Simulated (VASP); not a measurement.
Wanted: the native input for a VASP 6.6.1 run.

| Property | Result |
| --- | --- |
| Task | single point |
| Functional | PBEsol |
| Potentials or basis | VASP PAW PBE potentials, release 64 (Al, Co) |
| Cutoff | 520 eV |
| k mesh | 16 × 16 × 16 |
| Occupations | gaussian, width 0.15 eV |
| Spin | no spin polarisation |
| Dipole correction | no |
| Further INCAR settings | ALGO = Fast; EDIFF = 1e-06; NBANDS = 13 |

The structure of AlCo lies in POSCAR:

```
AlCo
1.0
    2.7771121618      0.0000000000      0.0000000000
    0.0000000000      2.7771121618      0.0000000000
    0.0000000000      0.0000000000      2.9039853063
Al Co
1 1
Direct
    0.0000000000      0.0000000000      0.0000000000
    0.5000000000      0.5000000000      0.5000000000
```

This cell differs from its parent crystal: strain -0.015 along x and y, +0.030 along z.

One way to write it, as run:

INCAR

```
SYSTEM = AlCo
PREC     = Accurate       ! precision mode
ENCUT    = 520            ! plane-wave cutoff, eV
EDIFF    = 1E-6           ! SCF threshold, eV
ISMEAR   = 0              ! smearing method
SIGMA    = 0.15           ! smearing width, eV
LREAL    = .FALSE.        ! projectors in reciprocal space
LASPH    = .TRUE.         ! aspherical terms in the spheres
NELM     = 60             ! most SCF steps
ALGO     = Fast           ! electronic algorithm
ISIF     = 2              ! what is computed and relaxed
LWAVE    = .FALSE.        ! write WAVECAR
LCHARG   = .FALSE.        ! write CHGCAR
GGA      = PS             ! functional
NBANDS   = 13             ! bands
```

KPOINTS

```
Automatic mesh
0
G
  16 16 16
  0 0 0
```

Potentials or basis: VASP PAW PBE potentials, release 64 (Al, Co).

The run is started by

```bash
$ cat potpaw_PBE.64/Al/POTCAR potpaw_PBE.64/Co/POTCAR > POTCAR
$ mpirun -np 1 vasp_std > vasp.out
```

Results of the run:

The pressure is 0.7 GPa. The band gap on the k mesh is zero (bands 6 and 7 overlap by 2.58 eV).

Caveat: the cell differs from its parent crystal (strain -0.015 along x and y, +0.030 along z); the PAW data sets were made with another functional, which shifts forces and pressure a little; the run has no spin polarisation.

Run time: 2.3 min on 1 thread of Intel Xeon 8259CL, on a shared host, peak memory 0.24 GiB.
